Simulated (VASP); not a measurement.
The system is CdTeS4.

```xyz
6
Lattice="0.0000 3.9911 3.9911 3.9911 0.0000 3.9911 3.9911 3.9911 0.0000" Properties=species:S:1:pos:R:3 pbc="T T T"
Cd    1.9956    1.9956    1.9956
Te    0.0000    0.0000    0.0000
S     4.8620    4.8620    4.8620
S     4.8620    3.1203    3.1203
S     3.1203    3.1203    4.8620
S     3.1203    4.8620    3.1203
```

The cell was generated, and may not be a known phase.

* Program: VASP 6.6.1
* Task: relaxation of cell and atoms
* Functional: PBE
* Potentials or basis: VASP PAW PBE potentials, release 64 (Cd, Te, S)
* Cutoff: 600 eV
* k mesh: 8 × 8 × 8
* Occupations: gaussian, width 0.1 eV
* Spin: no spin polarisation

At the start: pressure -1.0 GPa; volume 21.19 Å³/atom.

**Question.** Where does the relaxation end?

**Answer.** Over 9 steps the energy falls by 6.4 meV/atom and the volume is 20.08 Å³/atom (-5.2 %); space group F-43m (No. 216, to 0.1 Å) before and after.

The path:
```
step  energy change (eV)  largest force (eV/Å)  pressure (GPa)  volume (Å³)
   1              0.0000                0.1137           -0.97       127.15
   2             -0.0117                0.1852           -0.15       124.79
   3             -0.0134                0.2244            0.33       123.52
   4             -0.0230                0.1616            0.26       122.77
   5             -0.0359                0.0644            0.22       120.90
   6             -0.0249                0.0509            0.89       117.22
   7             -0.0378                0.0259            0.31       119.86
   8             -0.0376                0.0141           -0.34       121.19
   9             -0.0384                0.0069            0.00       120.48
```

Final structure:
```
CELL_PARAMETERS angstrom
0.00000 3.92012 3.92012
3.92012 0.00000 3.92012
3.92012 3.92012 0.00000
ATOMIC_POSITIONS crystal
Cd 0.25000 0.25000 0.25000
Te 0.00000 0.00000 0.00000
S 0.61484 0.61484 0.61484
S 0.15549 0.61484 0.61484
S 0.61484 0.61484 0.15549
S 0.61484 0.15549 0.61484
```

The PBE cell relaxation behind this (6 atoms in its input) took 9.2 min of wall time on one MPI rank of Intel Xeon 6975P-C (Granite Rapids). Launch command: `mpirun -np 1 vasp_std > vasp.out`. The host was shared, so the time is rough.
